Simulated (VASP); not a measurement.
# BN in VASP: a series of runs

Runs on BN. Level: LDA. Tasks: single point.

All numbers are computed with VASP 6.6.1; they aren't measurements. Logs are shortened: lines on timing, memory, paths and dates and some standing lists are left out, and cuts for length are marked.

**1. The cell of the first run**

The cell holds a slab with vacuum, 2 atoms: a = 2.301 Å, b = 2.301 Å, c = 28.000 Å, α = 90.00°, β = 90.00°, γ = 120.00°.

**2. Single point, LDA**

INCAR

```
PREC = Accurate ; ENCUT = 520
EDIFF = 1E-6 ; ISMEAR = 0
SIGMA = 0.02 ; LREAL = False
LASPH = True ; NELM = 120
ALGO = Normal ; ISIF = 2
LWAVE = False ; LCHARG = True
LDIPOL = True ; IDIPOL = 3
DIPOL = 0.5 0.5 0.500 ; GGA = CA
LELF = True ; LVHAR = True
LVACPOTAV = True ; NBANDS = 11
GGA_COMPAT = False ; NELMDL = -8
```

KPOINTS

```
regular mesh
0
Gamma
  12 12 1
```

POSCAR

```
BN
1.0
    2.3010000000      0.0000000000      0.0000000000
   -1.1505000000      1.9927244541      0.0000000000
    0.0000000000      0.0000000000     28.0000000000
B N
1 1
Direct
    0.3333333333      0.6666666667      0.5051071429
    0.6666666667      0.3333333333      0.4948928571
```

Potentials or basis: VASP PAW LDA potentials, release 64 (B, N).

Launch:

```bash
> cat potpaw_LDA.64/B/POTCAR potpaw_LDA.64/N/POTCAR > POTCAR
> mpirun -np 1 vasp_std > vasp.out
```

OUTCAR:

```text
PREC = Accurate
   ENCUT = 520
   EDIFF = 1E-6
   ISMEAR = 0
   LREAL = False
   LASPH = True
   NELM = 120
   ISIF = 2
   GGA = CA
   NELMDL = -8

 ion  position               nearest neighbor table
   1  0.333  0.667  0.505-   2 1.36   2 1.36   2 1.36
   2  0.667  0.333  0.495-   1 1.36   1 1.36   1 1.36

  LATTYP: Found a hexagonal cell.
 ALAT       =     2.3010000000
 C/A-ratio  =    12.1686223381

  Lattice vectors:

 A1 = (   2.3010000000,   0.0000000000,   0.0000000000)
 A2 = (  -1.1505000000,   1.9927244541,   0.0000000000)
 A3 = (   0.0000000000,   0.0000000000,  28.0000000000)

Analysis of symmetry for initial positions (statically):
=====================================================================
 Subroutine PRICEL returns:
 Original cell was already a primitive cell.

 Routine SETGRP: Setting up the symmetry group for a
 hexagonal supercell.

 Subroutine GETGRP returns: Found  6 space group operations
 (whereof  6 operations were pure point group operations)
 out of a pool of 24 trial point group operations.

The static configuration has the point symmetry C_3v.

Analysis of symmetry for dynamics (positions and initial velocities):
=====================================================================
 Subroutine PRICEL returns:
 Original cell was already a primitive cell.

 Routine SETGRP: Setting up the symmetry group for a
 hexagonal supercell.

 Subroutine GETGRP returns: Found  6 space group operations
 (whereof  6 operations were pure point group operations)
 out of a pool of 24 trial point group operations.

The dynamic configuration has the point symmetry C_3v.

 Subroutine INISYM returns: Found  6 space group operations
 (whereof  6 operations are pure point group operations),
 and found     1 'primitive' translations

----------------------------------------------------------------------------------------

                                     Primitive cell

  volume of cell :     128.3873

  direct lattice vectors                    reciprocal lattice vectors
     2.301000000  0.000000000  0.000000000     0.434593655  0.250912764  0.000000000
    -1.150500000  1.992724454  0.000000000     0.000000000  0.501825527  0.000000000
     0.000000000  0.000000000 28.000000000     0.000000000  0.000000000  0.035714286

  length of vectors
     2.301000000  2.301000000 28.000000000     0.501825527  0.501825527  0.035714286

  position of ions in fractional coordinates (direct lattice)
     0.333333333  0.666666667  0.505107143
     0.666666667  0.333333333  0.494892857

  ion indices of the primitive-cell ions
   primitive index   ion index
                 1           1
                 2           2

----------------------------------------------------------------------------------------

 KPOINTS: regular mesh

Automatic generation of k-mesh.
 Grid dimensions read from file:
 generate k-points for:   12   12    1

 Generating k-lattice:

  Cartesian coordinates                     Fractional coordinates (reciprocal lattice)
     0.036216138  0.020909397  0.000000000     0.083333333 -0.000000000  0.000000000
     0.000000000  0.041818794  0.000000000     0.000000000  0.083333333  0.000000000
     0.000000000  0.000000000  0.035714286     0.000000000  0.000000000  1.000000000

  Length of vectors
     0.041818794  0.041818794  0.035714286

  Shift w.r.t. Gamma in fractional coordinates (k-lattice)
     0.000000000  0.000000000  0.000000000

 Subroutine IBZKPT returns following result:
 ===========================================

 Found     19 irreducible k-points:

 Following reciprocal coordinates:
            Coordinates               Weight
  0.000000  0.000000  0.000000      1.000000
  0.083333  0.000000  0.000000      6.000000
  0.166667  0.000000  0.000000      6.000000
  0.250000  0.000000  0.000000      6.000000
  0.333333  0.000000  0.000000      6.000000
  0.416667  0.000000  0.000000      6.000000
[... 11 lines left out ...]
  0.333333  0.250000  0.000000     12.000000
  0.333333  0.333333  0.000000      2.000000
   k-points           NKPTS =     19   k-points in BZ     NKDIM =     19   number of bands    NBANDS=     11
   number of dos      NEDOS =    301   number of ions     NIONS =      2
   total plane-waves  NPLWV =  68040
   dimension x,y,z NGX =    18 NGY =   18 NGZ =  210
   dimension x,y,z NGXF=    36 NGYF=   36 NGZF=  420
   ions per type =               1   1
   NGX,Y,Z   is equivalent  to a cutoff of  13.00, 13.00, 12.47 a.u.
   NGXF,Y,Z  is equivalent  to a cutoff of  26.01, 26.01, 24.94 a.u.
 SYSTEM =  unknown system
   PREC   = accura    normal or accurate (medium, high low for compatibility)
   ISTART =      0    job   : 0-new  1-cont  2-samecut
   ICHARG =      2    charge: 1-file 2-atom 10-const
   ISPIN  =      1    spin polarized calculation?
   LNONCOLLINEAR =      F non collinear calculations
   LSORBIT =      F    spin-orbit coupling
   LASPH  =      T    aspherical Exc in radial PAW
   ENCUT  =  520.0 eV  38.22 Ry    6.18 a.u.   4.28  4.28 52.06*2*pi/ulx,y,z
   NELM   =    120;   NELMIN=  2; NELMDL= -8     # of ELM steps
   EDIFF  = 0.1E-05   stopping-criterion for ELM
   LREAL  =      F    real-space projection
   EDIFFG = 0.1E-04   stopping-criterion for IOM
   NSW    =      0    number of steps for IOM
   IBRION =     -1    ionic relax: 0-MD 1-quasi-New 2-CG
   NFREE  =      0    steps in history (QN), initial steepest desc. (CG)
   ISIF   =      2    stress and relaxation
   ISYM   =      2    0-nonsym 1-usesym 2-fastsym
   POTIM  = 0.5000    time-step for ionic-motion
   TEBEG  =    0.0;   TEEND  =   0.0 temperature during run
   PSTRESS=    0.0 pullay stress
   NELECT =       8.0000    total number of electrons
   NUPDOWN=      -1.0000    fix difference up-down
   EMIN   =  10.00;   EMAX   =-10.00  energy-range for DOS
   EFERMI =   0.00;   METHOD = LEGACY
   ISMEAR =     0;   SIGMA  =   0.02  broadening in eV -4-tet -1-fermi 0-gaus
   EFERMI_NEDOS =   21; number of points for ismear=-14 and -15
   IALGO  =     38    algorithm
   IMIX   =      4    mixing-type and parameters
     AMIX     =   0.40;   BMIX     =  1.00
     AMIX_MAG =   1.60;   BMIX_MAG =  1.00
  volume/ion in A,a.u.               =      64.19       433.20
  Fermi-wavevector in a.u.,A,eV,Ry     =   0.649029  1.226487  5.731302  0.421239
  Thomas-Fermi vector in A             =   1.717853
   LORBIT       =      0    0 simple, 1 ext, 2 COOP (PROOUT), +10 PAW based schemes
   GGA     = CA    functional components
   LHFCALC =     F    Hartree Fock is set to
   AEXX    =    0.0000 exact exchange contribution
   IVDW    =     0    specifies the selected vdW correction
   LEPSILON=     F    determine dielectric tensor
   LRPA    =     F    only Hartree local field effects (RPA)
 non-spin polarized calculation
 Gauss-broadening in eV      SIGMA  =   0.02
  energy-cutoff  :      520.00
  volume of cell :      128.39
 maximum number of plane-waves:      3531
 NGX is ok and might be reduce to    18
   NGX =  9   NGY =  9   NGZ =105

 dipolmoment           0.000000      0.000000      0.000000 electrons x Angstroem

 number of electron       7.9999999 magnetization

 dipolmoment           0.000000      0.000000     -0.059607 electrons x Angstroem

 Free energy of the ion-electron system (eV)
  ---------------------------------------------------
  ext. energy  EPLUGINS =         0.00000000
  ---------------------------------------------------
  free energy    TOTEN  =       -17.87043837 eV

  energy without entropy =      -17.87043837  energy(sigma->0) =      -17.87043837

 E-fermi :  -4.4863     XC(G=0):  -1.6766

 val. band max:       -4.6232514259   @ k =   0.3333   0.3333   0.0000
 cond. band min:      -1.4999018267   @ k =   0.0000   0.0000   0.0000
 fundamental gap:      3.1233495992
 Fermi energy:        -4.4862876413

 k-point     1 :       0.0000    0.0000    0.0000
  band No.  band energies     occupation
      1     -23.5456      2.00000
      2     -11.2552      2.00000
      3      -4.8633      2.00000
      4      -4.8633      2.00000
      5      -1.4999      0.00000
      6       0.0340      0.00000
      7       0.6366      0.00000
      8       1.4990      0.00000
      9       2.0402      0.00000
     10       2.6426      0.00000
     11       2.8361      0.00000

 k-point     2 :       0.0833    0.0000    0.0000
  band No.  band energies     occupation
      1     -23.3831      2.00000
      2     -11.0451      2.00000
      3      -5.5216      2.00000
      4      -5.2030      2.00000
      5      -1.2567      0.00000
      6       0.2956      0.00000
      7       0.8943      0.00000
      8       1.7573      0.00000
      9       2.2988      0.00000
     10       2.9020      0.00000
     11       3.0896      0.00000

 k-point     3 :       0.1667    0.0000    0.0000
  band No.  band energies     occupation
      1     -22.9020      2.00000
      2     -10.4380      2.00000
      3      -7.1678      2.00000
      4      -6.0167      2.00000
      5      -0.5797      0.00000
      6       1.0781      0.00000
      7       1.6603      0.00000
      8       2.5276      0.00000
      9       3.0701      0.00000
     10       3.6746      0.00000
     11       3.8378      0.00000
[... 197 lines left out ...]
 k-point    18 :       0.3333    0.2500    0.0000
  band No.  band energies     occupation
      1     -18.9492      2.00000
      2     -13.5493      2.00000
      3     -11.1687      2.00000
      4      -5.0236      2.00000
      5       0.2410      0.00000
      6       7.2314      0.00000
      7       9.0275      0.00000
      8       9.7903      0.00000
      9      10.3906      0.00000
     10      11.1112      0.00000
     11      11.4749      0.00000

 k-point    19 :       0.3333    0.3333    0.0000
  band No.  band energies     occupation
      1     -18.6328      2.00000
      2     -13.5709      2.00000
      3     -11.7900      2.00000
      4      -4.6233      2.00000
      5       0.1273      0.00000
      6       6.9041      0.00000
      7      10.6356      0.00000
      8      11.2616      0.00000
      9      11.8762      0.00000
     10      12.5879      0.00000
     11      12.6487      0.00000

------------------------ aborting loop because EDIFF is reached ----------------------------------------

  FORCE on cell =-STRESS in cart. coord.  units (eV):
  Direction    XX          YY          ZZ          XY          YZ          ZX
  --------------------------------------------------------------------------------------
  -------------------------------------------------------------------------------------
  Total       10.2779458     10.2779458     -1.0599755      0.0000000      0.0000000     -0.0000000
  in kB      128.2611137    128.2611137    -13.2277056      0.0000000      0.0000000     -0.0000000
  external PRESSURE =      81.0981739 kB  Pullay stress =       0.0000000 kB

 VOLUME and BASIS-vectors are now :
 -----------------------------------------------------------------------------
  energy-cutoff  :      520.00
  volume of cell :      128.39
      direct lattice vectors                 reciprocal lattice vectors
     2.301000000  0.000000000  0.000000000     0.434593655  0.250912764  0.000000000
    -1.150500000  1.992724454  0.000000000     0.000000000  0.501825527  0.000000000
     0.000000000  0.000000000 28.000000000     0.000000000  0.000000000  0.035714286

 POSITION                                       TOTAL-FORCE (eV/Angst)
 -----------------------------------------------------------------------------------
     -0.00000      1.32848     14.14300        -0.000000     -0.000000     -3.639152
      1.15050      0.66424     13.85700         0.000000      0.000000      3.639152
 -----------------------------------------------------------------------------------
    total drift:                               -0.000000      0.000000      0.000161

  FREE ENERGIE OF THE ION-ELECTRON SYSTEM (eV)
  ---------------------------------------------------
  free  energy   TOTEN  =       -17.8704383669 eV

  energy  without entropy=      -17.8704383669  energy(sigma->0) =      -17.87043837

 vacuum level on the upper side and lower side of the slab        -0.086         2.267
```

Wall time 34 s (1 thread of Intel Xeon Platinum 8375C at 2.90GHz (Ice Lake), shared host); peak memory 0.2 GiB.

What came out:

| Quantity | Value |
| --- | --- |
| Free energy | -17.8704 eV |
| Largest force | 3.639 eV/Å |
| Band gap on the k mesh | 3.12 eV, indirect (least direct gap 3.36 eV) |

Forces in eV/Å, atoms in the order of the input:
```
B    0.000  0.000 -3.639
N    0.000  0.000  3.639
```

Levels at points of the mesh, in eV from the valence-band top:
| k point | band 1 | band 2 | band 3 | band 4 | band 5 | band 6 | band 7 | band 8 |
| --- | --- | --- | --- | --- | --- | --- | --- | --- |
| (0.00, 0.00, 0.00) | -18.92 | -6.63 | -0.24 | -0.24 | 3.12 | 4.66 | 5.26 | 6.12 |
| (0.50, 0.00, 0.00) | -14.90 | -9.65 | -3.79 | -1.10 | 4.28 | 11.29 | 13.04 | 13.80 |

(Continued in part 2 of 3.)
